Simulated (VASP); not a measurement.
Wanted: the native input for a VASP 6.6.1 run.

| Quantity | Value |
| --- | --- |
| Task | relaxation of cell and atoms |
| Functional | r2SCAN |
| Potentials or basis | VASP PAW PBE potentials, release 64 (Co) |
| Cutoff | 600 eV |
| k mesh | 14 × 14 × 8 |
| Occupations | fermi-dirac, width 0.1 eV |
| Spin | no spin polarisation |
| Dipole correction | no |
| Further INCAR settings | ALGO = Normal; EDIFF = 1e-06; IBRION = 2; EDIFFG = -0.01; NSW = 80; ISIF = 3 |

Crystal: Co.

```
Co
1.0
     2.50710    0.00000    0.00000
    -1.25355    2.17121    0.00000
     0.00000    0.00000    4.06860
Co
2
Cartesian
  0.0000 1.4475 1.0171
  1.2535 0.7237 3.0514
```

The input as run:

POSCAR

```
Co
1.0
    2.5070990085      0.0000000000      0.0000000000
   -1.2535495042      2.1712114311      0.0000000000
    0.0000000000      0.0000000000      4.0686000000
Co
2
Direct
    0.3333333333      0.6666666667      0.2500000000
    0.6666666667      0.3333333333      0.7500000000
```

INCAR.step1

```
SYSTEM = Co
PREC = Accurate
ENCUT = 600
ISMEAR = -1
SIGMA = 0.1
LREAL = .FALSE.
LASPH = .TRUE.
NELM = 60
GGA = PE
ALGO = Normal
EDIFF = 1E-4
LWAVE = .TRUE.
LCHARG = .FALSE.
```

INCAR.step2

```
SYSTEM = Co
PREC = Accurate
ENCUT = 600
EDIFF = 1E-6
ISMEAR = -1
SIGMA = 0.1
LREAL = .FALSE.
LASPH = .TRUE.
NELM = 60
ALGO = Normal
ISIF = 3
LWAVE = .FALSE.
LCHARG = .FALSE.
METAGGA = R2SCAN
LMIXTAU = .TRUE.
IBRION = 2
NSW = 80
EDIFFG = -0.01
ISTART = 1
```

KPOINTS

```
Automatic mesh
0
G
  14 14 8
  0 0 0
```

Potentials or basis: VASP PAW PBE potentials, release 64 (Co).

The run is started by

```sh
$ cat potpaw_PBE.64/Co/POTCAR > POTCAR
$ cp INCAR.step1 INCAR
$ mpirun -np 1 vasp_std > vasp.out
$ cp INCAR.step2 INCAR
$ mpirun -np 1 vasp_std > vasp.out
```

It gave:

| Item | Value |
| --- | --- |
| Relaxed volume | 9.98 Å³/atom |
| Relaxed cell | a = 2.428 Å, b = 2.428 Å, c = 3.912 Å, α = 90.00°, β = 90.00°, γ = 120.00° |
| Space group after relaxing (to 0.05 Å) | P6_3/mmc (No. 194) |
| Energy gained by relaxing | 84.8 meV/atom |
| Ionic steps | 8 |
| Pressure after relaxing | 0.1 GPa |
| Band gap on the k mesh | zero (band 9 reaches 11.66 eV, above the bottom of band 10 at 9.97 eV) |

Caveat: the PAW data sets were made with another functional, which shifts forces and pressure a little; the run has no spin polarisation.

Wall time 13 min on 1 thread of Intel Xeon 6975P-C (shared host), peak memory 0.19 GiB.
